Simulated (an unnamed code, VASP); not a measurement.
## P in VASP and in the unnamed code

```
CELL_PARAMETERS angstrom
6.51576 0.00000 0.00000
-1.62894 2.82141 0.00000
0.00000 0.00000 34.67903
ATOMIC_POSITIONS crystal
P 0.33333 0.33333 0.24036
P 0.83333 0.33333 0.24036
P 0.16667 0.66667 0.20453
P 0.66667 0.66667 0.20453
P 0.16667 0.66667 0.37218
P 0.66667 0.66667 0.37218
P 0.50000 0.00000 0.33635
P 0.00000 0.00000 0.33635
```

Alike in both runs: task single point; functional PBE; dispersion D3(BJ); k mesh 6 × 6 × 1; occupations gaussian, width 0.1 eV; no spin polarisation.

```csv
,VASP,unnamed code
version,VASP 6.6.1,unnamed code
potentials or method,"VASP PAW PBE potentials, release 64 (P)","scalar-relativistic, plane waves, PAW"
plane-wave cutoff (eV),520,420
valence electrons in the cell,40,40
```

VASP gave:

| Item | Value |
| --- | --- |
| gap on the k mesh at the Fermi level (eV) | 1.25 |
| least direct gap on the mesh (eV) | 1.25 |
| rms of the force components (eV/Å) | 0.058 |

Problem. What did the unnamed code give for the same quantities?

Solution. gap on the k mesh at the Fermi level (eV): 1.20; least direct gap on the mesh (eV): 1.22; rms of the force components (eV/Å): 0.006.

Atom by atom the forces differ by 0.052 eV/Å (rms over components).

How long it took:

|  | VASP | unnamed code |
| --- | --- | --- |
| wall time | not given | 25 s |
| run on | 1 core | 1 thread |
| processor | virtual AMD Turin | Arm Neoverse V1 |
| launch command | `mpirun -np 1 vasp_std > vasp.out` | `dft run input.yaml --threads 1 --pin off --max-ram 2048MiB --backend cpu --events-out ev --progress --plain --runs-dir out` |

Each run was timed once on a shared host, so it is rough. A run may also have computed things that aren't shown. The unnamed code was a development build.
